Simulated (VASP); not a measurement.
# Mg33S31 (a cell with a defect) in VASP: a series of runs, part 2 of 2

VASP 6.6.1. The steps go on from the part before.

## 3. Relaxation of the atoms, PBEsol

Input file INCAR:

```
SYSTEM = Mg33S31
ALGO = Normal
EDIFF = 1E-7
EDIFFG = -0.03
ENCUT = 450
GGA = PS
GGA_COMPAT = .False.
IBRION = 2
ISIF = 2
ISMEAR = -1
ISYM = -1
KPAR = 1
LASPH = .True.
LCHARG = .False.
LREAL = Auto
LWAVE = .False.
NELECT = 254.0
NELM = 120
NELMIN = 4
NSW = 100
PREC = Accurate
SIGMA = 0.05
```

Input file KPOINTS:

```
explicit points
1
Reciprocal
  0.25000000   0.25000000   0.25000000 1
```

Input file POSCAR:

```
Mg33S31
1.0
   10.3639610000      0.0000000000      0.0000000000
    0.0000000000     10.3639610000      0.0000000000
    0.0000000000      0.0000000000     10.3639610000
S Mg
31 33
Direct
    0.2471920000      0.0005480000      0.9978400000
    0.2490270000      0.9982380000      0.5001330000
    0.2527830000      0.4985260000      0.0020790000
    0.7458110000      0.9969570000      0.0003220000
    0.7482060000      0.9993020000      0.4987550000
    0.7513560000      0.4994890000      0.9994690000
    0.7483030000      0.5006540000      0.4994120000
    0.9958020000      0.2506730000      0.0005660000
    0.9968880000      0.2487070000      0.5017510000
    0.0025610000      0.7479110000      0.9998180000
    0.0023970000      0.7483920000      0.4997290000
    0.5009520000      0.2455070000      0.9997250000
    0.4984630000      0.2495490000      0.5009790000
    0.5003540000      0.7482210000      0.0020240000
    0.4993420000      0.7509680000      0.5012010000
    0.9995130000      0.9990860000      0.2524380000
    0.9984590000      0.9983720000      0.7502960000
    0.9993540000      0.5018770000      0.2497090000
    0.0010830000      0.4997660000      0.7510770000
    0.5002350000      0.9988450000      0.2489460000
    0.4977170000      0.0013590000      0.7472500000
    0.5027030000      0.4995510000      0.2497520000
    0.4972970000      0.4972990000      0.7500240000
    0.2483860000      0.2516430000      0.2516370000
    0.2512120000      0.2491080000      0.7510340000
    0.2472980000      0.7527110000      0.2503790000
    0.2523020000      0.7487040000      0.7472340000
    0.7458360000      0.2465290000      0.2483760000
    0.7480010000      0.2541730000      0.7478660000
    0.7520150000      0.7473010000      0.2519190000
    0.7477030000      0.7520230000      0.7535660000
    0.2509510000      0.4996590000      0.4950290000
    0.9964720000      0.0033960000      0.9999430000
    0.0013050000      0.0018940000      0.4984350000
    0.0012860000      0.5013100000      0.9974210000
    0.9967070000      0.5014260000      0.4992630000
    0.4999690000      0.9991230000      0.0035340000
    0.5007520000      0.9990890000      0.4999030000
    0.5002360000      0.5014650000      0.0029720000
    0.5039070000      0.4978710000      0.5033310000
    0.2514000000      0.2484500000      0.0025110000
    0.2504850000      0.2510400000      0.4984990000
    0.2503310000      0.7515700000      0.0018930000
    0.2482680000      0.7490110000      0.4998850000
    0.7551050000      0.2442310000      0.0031460000
    0.7499700000      0.2535590000      0.5019500000
    0.7475030000      0.7493700000      0.0013270000
    0.7475490000      0.7483380000      0.5014800000
    0.2497430000      0.9969870000      0.2524520000
    0.2513190000      0.9996460000      0.7508180000
    0.2482240000      0.5002520000      0.2520090000
    0.2494660000      0.5009880000      0.7508030000
    0.7541880000      0.0007970000      0.2498850000
    0.7498040000      0.0012230000      0.7499980000
    0.7482800000      0.5024930000      0.2477850000
    0.7486800000      0.4992890000      0.7517180000
    0.0019460000      0.2485610000      0.2518360000
    0.0036190000      0.2502500000      0.7494100000
    0.9994450000      0.7473870000      0.2480240000
    0.0002640000      0.7458650000      0.7458980000
    0.4992750000      0.2477200000      0.2508230000
    0.5008770000      0.2501570000      0.7495900000
    0.4995790000      0.7523390000      0.2480170000
    0.5023770000      0.7503540000      0.7496190000
```

Potentials or basis: VASP PAW PBE potentials, release 64 (S, Mg).

Command:

```sh
$ cat potpaw_PBE.64/S/POTCAR potpaw_PBE.64/Mg/POTCAR > POTCAR
$ mpirun -np 4 vasp_std > vasp.out
```

Wall time 11 min (4 MPI ranks of Intel Xeon 6975P-C (Granite Rapids), shared host); peak memory 0.35 GiB.

Results (log left out):

| Item | Value |
| --- | --- |
| Free energy | -266.9265 eV |
| Energy gained by relaxing | 13.3 meV/atom |
| Ionic steps | 14 |
| Largest force after relaxing | 0.030 eV/Å |

Forces on the atoms (eV/Å):
```
S   -0.001  0.004 -0.004
S    0.001 -0.002 -0.004
S   -0.009  0.002  0.013
S   -0.003 -0.001  0.004
S    0.000  0.006  0.003
S   -0.001 -0.004  0.007
S   -0.012  0.002  0.005
S   -0.005 -0.009 -0.007
S    0.007  0.007  0.004
S   -0.003 -0.008  0.004
S   -0.003  0.000  0.004
S   -0.001  0.007 -0.004
S   -0.001 -0.006 -0.005
S    0.010  0.006  0.001
S    0.002 -0.005 -0.001
S   -0.020 -0.009 -0.016
S    0.001  0.001 -0.008
S    0.000 -0.004 -0.010
S    0.007  0.001 -0.011
S   -0.005  0.007 -0.001
S    0.008  0.005  0.013
S   -0.010 -0.003  0.007
S    0.010  0.001  0.002
S   -0.001  0.011  0.005
S   -0.003 -0.008  0.009
S    0.001  0.008 -0.017
S    0.000 -0.003 -0.009
S   -0.006 -0.005 -0.007
S   -0.002 -0.008  0.003
S    0.003  0.002 -0.006
S    0.018 -0.002  0.004
Mg  -0.012 -0.005  0.017
Mg  -0.006  0.002  0.000
Mg  -0.006 -0.003 -0.007
Mg  -0.004 -0.010  0.003
Mg   0.014  0.003 -0.006
Mg   0.005 -0.009  0.002
Mg   0.004  0.007  0.005
Mg   0.010  0.006 -0.002
Mg   0.006 -0.002  0.012
Mg  -0.009 -0.003  0.012
Mg  -0.003  0.008  0.026
Mg   0.012  0.000 -0.005
Mg  -0.004 -0.003 -0.020
Mg   0.004  0.000 -0.004
Mg  -0.003 -0.006 -0.007
Mg   0.000  0.002  0.005
Mg   0.004  0.010  0.007
Mg   0.000  0.012 -0.004
Mg   0.005 -0.009  0.010
Mg  -0.009  0.021 -0.011
Mg   0.002 -0.026 -0.015
Mg  -0.007 -0.004 -0.008
Mg   0.006  0.005  0.009
Mg   0.001 -0.009 -0.001
Mg  -0.004  0.013  0.000
Mg  -0.016 -0.008 -0.016
Mg   0.005 -0.005 -0.003
Mg  -0.003  0.000 -0.005
Mg   0.010  0.004 -0.011
Mg  -0.006 -0.002  0.010
Mg   0.005  0.009  0.004
Mg   0.000  0.002  0.007
Mg   0.013  0.006  0.018
```

Step by step:
```
step  energy change (eV)  largest force (eV/Å)  pressure (GPa)
   1              0.0000                1.0552            4.20
   2             -0.4152                0.5557            4.16
   3             -0.7043                0.3118            4.25
   4             -0.7600                0.1505            4.27
   5             -0.7787                0.2041            4.30
   6             -0.7979                0.1135            4.30
   7             -0.8085                0.1774            4.31
   8             -0.8245                0.0749            4.30
   9             -0.8313                0.0810            4.29
  10             -0.8419                0.0509            4.28
  11             -0.8460                0.0524            4.26
  12             -0.8506                0.0381            4.26
  13             -0.8509                0.0484            4.26
  14             -0.8541                0.0299            4.27
```

Final structure:
```
S Mg
1.0
    10.36396    0.00000    0.00000
     0.00000   10.36396    0.00000
     0.00000    0.00000   10.36396
S Mg
31 33
Direct
  0.24990 0.99963 0.00017
  0.24987 0.99968 0.50030
  0.24995 0.49968 0.99995
  0.74990 0.99975 0.00012
  0.74988 0.99954 0.50016
  0.74981 0.49982 0.00005
  0.75009 0.49966 0.50014
  0.99830 0.24858 0.99890
  0.98857 0.23898 0.49880
  0.99943 0.75013 0.99975
  0.99955 0.74973 0.50002
  0.50025 0.24931 0.00079
  0.50019 0.24966 0.50055
  0.50113 0.75091 0.00171
  0.51084 0.76015 0.50172
  0.99852 0.99855 0.24904
  0.99953 0.99932 0.75058
  0.98748 0.49854 0.23842
  0.00118 0.49946 0.74886
  0.50018 0.99989 0.25005
  0.50128 0.00078 0.75147
  0.49850 0.49990 0.25178
  0.51197 0.50068 0.76223
  0.24799 0.24048 0.24089
  0.24992 0.24723 0.75277
  0.24956 0.75200 0.24796
  0.25155 0.75854 0.75960
  0.74796 0.24861 0.24905
  0.75003 0.24924 0.75072
  0.74958 0.75022 0.24971
  0.75127 0.75074 0.75137
  0.25035 0.49964 0.49949
  0.00022 0.99919 0.99960
  0.99683 0.99537 0.49983
  0.99694 0.49936 0.99494
  0.99024 0.48948 0.48815
  0.49954 0.00039 0.00098
  0.50295 0.00377 0.50077
  0.50258 0.50016 0.00565
  0.50989 0.50964 0.51260
  0.24931 0.24635 0.99703
  0.23989 0.23986 0.49313
  0.25015 0.75302 0.00341
  0.25969 0.75936 0.50747
  0.74907 0.24999 0.99989
  0.74533 0.24657 0.49999
  0.75034 0.74946 0.00055
  0.75422 0.75251 0.50041
  0.24915 0.99648 0.24696
  0.25040 0.00260 0.75334
  0.23748 0.49244 0.24017
  0.26212 0.50676 0.75966
  0.74925 0.99938 0.25062
  0.75047 0.99992 0.74973
  0.74429 0.49956 0.24714
  0.75530 0.49967 0.75313
  0.99914 0.24930 0.24989
  0.00100 0.25040 0.74773
  0.00078 0.74734 0.25110
  0.00251 0.74836 0.74907
  0.49682 0.25085 0.25154
  0.49866 0.25169 0.74949
  0.49840 0.74893 0.25275
  0.50034 0.74996 0.75065
```

Levels at points of the mesh, in eV from the Fermi level:
```tsv
k point	band 125	band 126	band 127	band 128	band 129	band 130
(0.25, 0.25, 0.25)	-2.57	-0.52	-0.02	0.02	0.24	0.31
```

Caveat: the cell carries a net charge on a neutralising background, which shifts energy and pressure; the cell is charged against a uniform background, so pressure and absolute levels hang on convention; the PAW data sets were made with another functional, which shifts forces and pressure a little.
